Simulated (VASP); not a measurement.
A run of VASP 6.6.1 is set up as follows.

Contents of INCAR:

```
SYSTEM = K2CdSe2F6
  PREC = Accurate
  ENCUT = 520
  EDIFF = 1E-6
  ISMEAR = -1
  SIGMA = 0.05
  LREAL = .False.
  LASPH = .True.
  NELM = 120
  ALGO = Normal
  ISIF = 2
  LWAVE = .False.
  LCHARG = .False.
  GGA = PE
  NBANDS = 53
  GGA_COMPAT = .False.
```

Contents of KPOINTS:

```
Automatic mesh
0
Gamma
  3 3 2
  0 0 0
```

File POSCAR:

```
K2CdSe2F6
1.0
    5.7768330000      0.0081830000     -0.0739240000
   -2.8813300000      5.1145620000      0.0582320000
   -0.0866760000     -3.3852040000      6.5464890000
K Cd Se F
2 1 2 6
Direct
    0.6885911679      0.6786272799      0.4108293147
    0.2559207590      0.3963837327      0.6650185265
   -0.0242016446      0.9683090346      0.9816127921
    0.6456729986      0.3655314823      0.9869543967
    0.3511478267      0.6836251531      0.0282510812
    0.8298538757      0.0924396072      0.7992551694
    0.7853557250      0.4178329718      0.6296920971
    0.3691076875     -0.0052005122      0.7895595262
    0.2740414199      0.9503504469      0.2492646716
    0.7057914538      0.9594361543      0.2251855982
    0.2159241235      0.3918630149      0.1935707839
```

Potentials or basis: VASP PAW PBE potentials, release 64 (K_sv, Cd, Se, F).

Launch:

```sh
$ cat potpaw_PBE.64/K_sv/POTCAR potpaw_PBE.64/Cd/POTCAR potpaw_PBE.64/Se/POTCAR potpaw_PBE.64/F/POTCAR > POTCAR
$ mpirun -np 1 vasp_std > vasp.out
```

Predict the largest force.

3.764 eV/Å.

Predict the band gap on the k mesh.

0.37 eV (least direct gap 0.40 eV).

What does it give for the pressure?

6.6 GPa.

Forces on the atoms (eV/Å):
```
K    0.409 -0.493  1.250
K    0.044 -0.349 -3.748
Cd   0.695 -2.365 -0.895
Se   0.058  1.262 -0.678
Se  -0.326  1.255  2.645
F    0.499 -0.015 -1.047
F   -0.278  1.021  0.195
F   -0.794  0.444 -0.403
F   -0.160 -0.011 -0.334
F   -0.009 -0.207  0.453
F   -0.137 -0.543  2.562
```

Caveat: the k points lie up to 0.48 Å⁻¹ apart; forces of over 1 eV/Å act on the atoms, so gaps and moduli don't describe the material at rest. A k mesh can miss the band edges.

Cost: the PBE single point behind this (11 atoms in its input) needed 5.3 min of wall time on one MPI rank of Intel Xeon 8259CL. The host was shared with other jobs.
